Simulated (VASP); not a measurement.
The system is Ca3Ti.

```
Ca Ti
1.0
     4.59354    0.00000    0.00000
     0.00000    4.59354    0.00000
     0.00000    0.00000    4.59354
Ca Ti
3 1
Direct
  0.00000 0.50000 0.50000
  0.50000 0.00000 0.50000
  0.50000 0.50000 0.00000
  0.00000 0.00000 0.00000
```

| Property | Result |
| --- | --- |
| Program | VASP 6.6.1 |
| Task | relaxation of cell and atoms |
| Functional | PBE |
| Potentials or basis | VASP PAW PBE potentials, release 64 (Ca_sv, Ti_sv) |
| Cutoff | 500 eV |
| k mesh | 4 × 4 × 4 |
| Occupations | gaussian, width 0.1 eV |
| Spin | no spin polarisation |

At the start: pressure 12.9 GPa; volume 24.23 Å³/atom.

Q: How do energy, volume and symmetry change on relaxing?

A: Over 4 steps the energy falls by 288.6 meV/atom and the volume is 33.34 Å³/atom (+37.6 %); space group Pm-3m (No. 221, to 0.1 Å) before and after.

The path:
| step | energy change (eV) | largest force (eV/Å) | pressure (GPa) | volume (Å³) |
| --- | --- | --- | --- | --- |
| 1 | 0.0000 | 0.0000 | 12.86 | 96.93 |
| 2 | -1.1298 | 0.0000 | 1.28 | 126.85 |
| 3 | -1.1515 | 0.0000 | -0.40 | 135.57 |
| 4 | -1.1546 | 0.0000 | -0.02 | 133.35 |

Final structure:
```cif
data_structure
_symmetry_space_group_name_H-M 'P 1'
_symmetry_Int_Tables_number 1
_cell_length_a 5.1090
_cell_length_b 5.1090
_cell_length_c 5.1090
_cell_angle_alpha 90.000
_cell_angle_beta 90.000
_cell_angle_gamma 90.000
_cell_volume 133.35
loop_
_atom_site_label
_atom_site_type_symbol
_atom_site_fract_x
_atom_site_fract_y
_atom_site_fract_z
_atom_site_occupancy
Ca1 Ca 0.00000 0.50000 0.50000 1
Ca2 Ca 0.50000 0.00000 0.50000 1
Ca3 Ca 0.50000 0.50000 0.00000 1
Ti1 Ti 0.00000 0.00000 0.00000 1
```

Caveat: the volume moved by over 15 % at a fixed basis, so the end points are rough.

Run time: the PBE cell relaxation behind this (4 atoms in its input) took 3.4 min (wall time) on one MPI rank of Intel Xeon (Emerald Rapids). The command was `mpirun -np 1 vasp_std > vasp.out`. The host was shared with other jobs, which can slow a run.
